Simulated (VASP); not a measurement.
# Ti2C (Pn-3m) in VASP: single point with PBE

Aim: the single point of Ti2C with PBE.

All numbers are computed with VASP 6.6.1; they aren't measurements. Logs are shortened: lines on timing, memory, paths and dates and some standing lists are left out, and cuts for length are marked.

## 1. The cell of the first run

It takes space group Pn-3m (No. 224, cubic). Conventional cell: a = 4.506 Å, b = 4.506 Å, c = 4.506 Å, α = 90.00°, β = 90.00°, γ = 90.00°. Within 2.6 Å of Ti (site symmetry -3m) lie 2 C at 1.95 Å. C (site symmetry -43m) has 4 Ti at 1.95 Å within 2.6 Å.

## 2. Single point, PBE

INCAR reads:

```
SYSTEM = Ti2C
PREC     = Accurate       ! precision mode
ENCUT    = 520            ! plane-wave cutoff, eV
EDIFF    = 1E-6           ! SCF threshold, eV
ISMEAR   = 0              ! smearing method
SIGMA    = 0.1            ! smearing width, eV
LREAL    = .False.        ! projectors in reciprocal space
LASPH    = .True.         ! aspherical terms in the spheres
NELM     = 60             ! most SCF steps
ALGO     = Normal         ! electronic algorithm
ISIF     = 2              ! what is computed and relaxed
LWAVE    = .False.        ! write WAVECAR
LCHARG   = .False.        ! write CHGCAR
GGA      = PE             ! functional
NBANDS   = 37             ! bands
```

KPOINTS reads:

```
regular mesh
0
Gamma
  4 4 4
  0 0 0
```

POSCAR reads:

```
Ti2C
1.0
    4.5058091600      0.0000000000      0.0000000000
    0.0000000000      4.5058091600      0.0000000000
    0.0000000000      0.0000000000      4.5058091600
Ti C
4 2
Direct
    0.2500000000      0.2500000000      0.7500000000
    0.7500000000      0.2500000000      0.2500000000
    0.2500000000      0.7500000000      0.2500000000
    0.7500000000      0.7500000000      0.7500000000
    0.5000000000      0.5000000000      0.5000000000
    0.0000000000      0.0000000000      0.0000000000
```

Potentials or basis: VASP PAW PBE potentials, release 64 (Ti_sv, C).

Started as:

```sh
$ cat potpaw_PBE.64/Ti_sv/POTCAR potpaw_PBE.64/C/POTCAR > POTCAR
$ mpirun -np 1 vasp_std > vasp.out
```

OUTCAR:

```text
SYSTEM = Ti2C
   PREC = Accurate
   ENCUT = 520
   EDIFF = 1E-6
   ISMEAR = 0
   LREAL = .False.
   LASPH = .True.
   NELM = 60
   ISIF = 2
   GGA = PE

 ion  position               nearest neighbor table
   1  0.250  0.250  0.750-   5 1.95   6 1.95
   2  0.750  0.250  0.250-   5 1.95   6 1.95
   3  0.250  0.750  0.250-   5 1.95   6 1.95
   4  0.750  0.750  0.750-   5 1.95   6 1.95
   5  0.500  0.500  0.500-   1 1.95   2 1.95   3 1.95   4 1.95
   6  0.000  0.000  0.000-   1 1.95   2 1.95   3 1.95   4 1.95

  LATTYP: Found a simple cubic cell.
 ALAT       =     4.5058091600

  Lattice vectors:

 A1 = (   4.5058091600,   0.0000000000,   0.0000000000)
 A2 = (   0.0000000000,   4.5058091600,   0.0000000000)
 A3 = (   0.0000000000,   0.0000000000,   4.5058091600)

Analysis of symmetry for initial positions (statically):
=====================================================================
 Subroutine PRICEL returns:
 Original cell was already a primitive cell.

 Routine SETGRP: Setting up the symmetry group for a
 simple cubic supercell.

 Subroutine GETGRP returns: Found 48 space group operations
 (whereof 24 operations were pure point group operations)
 out of a pool of 48 trial point group operations.

The static configuration has the point symmetry T_d .
 The point group associated with its full space group is O_h .

Analysis of symmetry for dynamics (positions and initial velocities):
=====================================================================
 Subroutine PRICEL returns:
 Original cell was already a primitive cell.

 Routine SETGRP: Setting up the symmetry group for a
 simple cubic supercell.

 Subroutine GETGRP returns: Found 48 space group operations
 (whereof 24 operations were pure point group operations)
 out of a pool of 48 trial point group operations.

The dynamic configuration has the point symmetry T_d .
 The point group associated with its full space group is O_h .

 Subroutine INISYM returns: Found 48 space group operations
 (whereof 24 operations are pure point group operations),
 and found     1 'primitive' translations

----------------------------------------------------------------------------------------

                                     Primitive cell

  volume of cell :      91.4784

  direct lattice vectors                    reciprocal lattice vectors
     4.505809160  0.000000000  0.000000000     0.221935720  0.000000000  0.000000000
     0.000000000  4.505809160  0.000000000     0.000000000  0.221935720  0.000000000
     0.000000000  0.000000000  4.505809160     0.000000000  0.000000000  0.221935720

  length of vectors
     4.505809160  4.505809160  4.505809160     0.221935720  0.221935720  0.221935720

  position of ions in fractional coordinates (direct lattice)
     0.250000000  0.250000000  0.750000000
     0.750000000  0.250000000  0.250000000
     0.250000000  0.750000000  0.250000000
     0.750000000  0.750000000  0.750000000
     0.500000000  0.500000000  0.500000000
     0.000000000  0.000000000  0.000000000

  ion indices of the primitive-cell ions
   primitive index   ion index
                 1           1
                 2           2
                 3           3
                 4           4
                 5           5
                 6           6

----------------------------------------------------------------------------------------

 KPOINTS: regular mesh

Automatic generation of k-mesh.
 Grid dimensions read from file:
 generate k-points for:    4    4    4

 Generating k-lattice:

  Cartesian coordinates                     Fractional coordinates (reciprocal lattice)
     0.055483930  0.000000000  0.000000000     0.250000000  0.000000000  0.000000000
     0.000000000  0.055483930  0.000000000     0.000000000  0.250000000  0.000000000
     0.000000000  0.000000000  0.055483930     0.000000000  0.000000000  0.250000000

  Length of vectors
     0.055483930  0.055483930  0.055483930

  Shift w.r.t. Gamma in fractional coordinates (k-lattice)
     0.000000000  0.000000000  0.000000000

 Subroutine IBZKPT returns following result:
 ===========================================

 Found     10 irreducible k-points:

 Following reciprocal coordinates:
            Coordinates               Weight
  0.000000  0.000000  0.000000      1.000000
  0.250000  0.000000  0.000000      6.000000
  0.500000  0.000000  0.000000      3.000000
  0.250000  0.250000  0.000000     12.000000
  0.500000  0.250000  0.000000     12.000000
  0.500000  0.500000  0.000000      3.000000
  0.250000  0.250000  0.250000      8.000000
  0.500000  0.250000  0.250000     12.000000
  0.500000  0.500000  0.250000      6.000000
  0.500000  0.500000  0.500000      1.000000
   k-points           NKPTS =     10   k-points in BZ     NKDIM =     10   number of bands    NBANDS=     37
   number of dos      NEDOS =    301   number of ions     NIONS =      6
   total plane-waves  NPLWV =  46656
   dimension x,y,z NGX =    36 NGY =   36 NGZ =   36
   dimension x,y,z NGXF=    72 NGYF=   72 NGZF=   72
   ions per type =               4   2
   NGX,Y,Z   is equivalent  to a cutoff of  13.28, 13.28, 13.28 a.u.
   NGXF,Y,Z  is equivalent  to a cutoff of  26.57, 26.57, 26.57 a.u.
 SYSTEM =  Ti2C
   PREC   = accura    normal or accurate (medium, high low for compatibility)
   ISTART =      0    job   : 0-new  1-cont  2-samecut
   ICHARG =      2    charge: 1-file 2-atom 10-const
   ISPIN  =      1    spin polarized calculation?
   LNONCOLLINEAR =      F non collinear calculations
   LSORBIT =      F    spin-orbit coupling
   LASPH  =      T    aspherical Exc in radial PAW
   ENCUT  =  520.0 eV  38.22 Ry    6.18 a.u.   8.38  8.38  8.38*2*pi/ulx,y,z
   NELM   =     60;   NELMIN=  2; NELMDL= -5     # of ELM steps
   EDIFF  = 0.1E-05   stopping-criterion for ELM
   LREAL  =      F    real-space projection
   EDIFFG = 0.1E-04   stopping-criterion for IOM
   NSW    =      0    number of steps for IOM
   IBRION =     -1    ionic relax: 0-MD 1-quasi-New 2-CG
   NFREE  =      0    steps in history (QN), initial steepest desc. (CG)
   ISIF   =      2    stress and relaxation
   ISYM   =      2    0-nonsym 1-usesym 2-fastsym
   POTIM  = 0.5000    time-step for ionic-motion
   TEBEG  =    0.0;   TEEND  =   0.0 temperature during run
   PSTRESS=    0.0 pullay stress
   NELECT =      56.0000    total number of electrons
   NUPDOWN=      -1.0000    fix difference up-down
   EMIN   =  10.00;   EMAX   =-10.00  energy-range for DOS
   EFERMI =   0.00;   METHOD = LEGACY
   ISMEAR =     0;   SIGMA  =   0.10  broadening in eV -4-tet -1-fermi 0-gaus
   EFERMI_NEDOS =   21; number of points for ismear=-14 and -15
   IALGO  =     38    algorithm
   IMIX   =      4    mixing-type and parameters
     AMIX     =   0.40;   BMIX     =  1.00
     AMIX_MAG =   1.60;   BMIX_MAG =  1.00
  volume/ion in A,a.u.               =      15.25       102.89
  Fermi-wavevector in a.u.,A,eV,Ry     =   1.390053  2.626819 26.289824  1.932248
  Thomas-Fermi vector in A             =   2.514025
   LORBIT       =      0    0 simple, 1 ext, 2 COOP (PROOUT), +10 PAW based schemes
   GGA     = PE    functional components
   LHFCALC =     F    Hartree Fock is set to
   AEXX    =    0.0000 exact exchange contribution
   IVDW    =     0    specifies the selected vdW correction
   LEPSILON=     F    determine dielectric tensor
   LRPA    =     F    only Hartree local field effects (RPA)
 non-spin polarized calculation
 Gauss-broadening in eV      SIGMA  =   0.10
  energy-cutoff  :      520.00
  volume of cell :       91.48
 maximum number of plane-waves:      2517
 NGX is ok and might be reduce to    36
   NGX = 17   NGY = 17   NGZ = 17

 number of electron      55.9999987 magnetization

 Free energy of the ion-electron system (eV)
  ---------------------------------------------------
  ext. energy  EPLUGINS =         0.00000000
  ---------------------------------------------------
  free energy    TOTEN  =       -48.41553265 eV

  energy without entropy =      -48.37181736  energy(sigma->0) =      -48.39367501

 E-fermi :   7.1019     XC(G=0): -11.0365

 val. band max:        7.0834470431   @ k =   0.2500   0.2500   0.2500
 cond. band min:       7.1239202191   @ k =   0.2500   0.2500   0.0000
 fundamental gap:      0.0404731760
 Fermi energy:         7.1019180965

 k-point     1 :       0.0000    0.0000    0.0000
  band No.  band energies     occupation
      1     -49.9851      2.00000
      2     -49.9279      2.00000
      3     -49.9279      2.00000
      4     -49.9279      2.00000
      5     -26.4296      2.00000
      6     -26.4296      2.00000
[... 29 lines left out ...]
     36       9.1178      0.00000
     37       9.1178      0.00000

 k-point     2 :       0.2500    0.0000    0.0000
  band No.  band energies     occupation
      1     -49.9767      2.00000
      2     -49.9363      2.00000
      3     -49.9279      2.00000
      4     -49.9279      2.00000
      5     -26.4066      2.00000
      6     -26.3998      2.00000
[... 29 lines left out ...]
     36       9.0911      0.00000
     37       9.0922      0.00000

 k-point     3 :       0.5000    0.0000    0.0000
  band No.  band energies     occupation
      1     -49.9565      2.00000
      2     -49.9565      2.00000
      3     -49.9278      2.00000
      4     -49.9278      2.00000
      5     -26.3510      2.00000
      6     -26.3510      2.00000
[... 29 lines left out ...]
     36       8.8858      0.00000
     37       9.1335      0.00000
[... 201 lines left out ...]
 k-point     9 :       0.5000    0.5000    0.2500
  band No.  band energies     occupation
      1     -49.9455      2.00000
      2     -49.9415      2.00000
      3     -49.9406      2.00000
      4     -49.9406      2.00000
      5     -26.4130      2.00000
      6     -26.4130      2.00000
[... 29 lines left out ...]
     36       9.2484      0.00000
     37       9.3448      0.00000

 k-point    10 :       0.5000    0.5000    0.5000
  band No.  band energies     occupation
      1     -49.9463      2.00000
      2     -49.9406      2.00000
      3     -49.9406      2.00000
      4     -49.9406      2.00000
      5     -26.4419      2.00000
      6     -26.4419      2.00000
[... 29 lines left out ...]
     36       9.4967      0.00000
     37       9.5758      0.00000

------------------------ aborting loop because EDIFF is reached ----------------------------------------

  FORCE on cell =-STRESS in cart. coord.  units (eV):
  Direction    XX          YY          ZZ          XY          YZ          ZX
  --------------------------------------------------------------------------------------
  -------------------------------------------------------------------------------------
  Total        2.9696657      2.9696657      2.9696657      0.0000000      0.0000000      0.0000000
  in kB       52.0115460     52.0115460     52.0115460      0.0000000      0.0000000      0.0000000
  external PRESSURE =      52.0115460 kB  Pullay stress =       0.0000000 kB

 VOLUME and BASIS-vectors are now :
 -----------------------------------------------------------------------------
  energy-cutoff  :      520.00
  volume of cell :       91.48
      direct lattice vectors                 reciprocal lattice vectors
     4.505809160  0.000000000  0.000000000     0.221935720  0.000000000  0.000000000
     0.000000000  4.505809160  0.000000000     0.000000000  0.221935720  0.000000000
     0.000000000  0.000000000  4.505809160     0.000000000  0.000000000  0.221935720

 POSITION                                       TOTAL-FORCE (eV/Angst)
 -----------------------------------------------------------------------------------
      1.12645      1.12645      3.37936        -0.000000      0.000000      0.000000
      3.37936      1.12645      1.12645        -0.000000     -0.000000     -0.000000
      1.12645      3.37936      1.12645         0.000000      0.000000      0.000000
      3.37936      3.37936      3.37936         0.000000     -0.000000      0.000000
      2.25290      2.25290      2.25290        -0.000000     -0.000000      0.000000
      0.00000      0.00000      0.00000        -0.000000     -0.000000      0.000000
 -----------------------------------------------------------------------------------
    total drift:                                0.000000     -0.000000      0.000000

  FREE ENERGIE OF THE ION-ELECTRON SYSTEM (eV)
  ---------------------------------------------------
  free  energy   TOTEN  =       -48.4155326522 eV

  energy  without entropy=      -48.3718173635  energy(sigma->0) =      -48.39367501
```

It took 27 s on 1 thread of AMD EPYC 9R45 (Zen 5), shared host; peak memory 0.17 GiB.

What came out:

```
Free energy            : -48.4155 eV
Pressure               : 5.2 GPa
Band gap on the k mesh : zero (band 28 reaches 7.39 eV, above the bottom of band 29 at 6.90 eV)
```
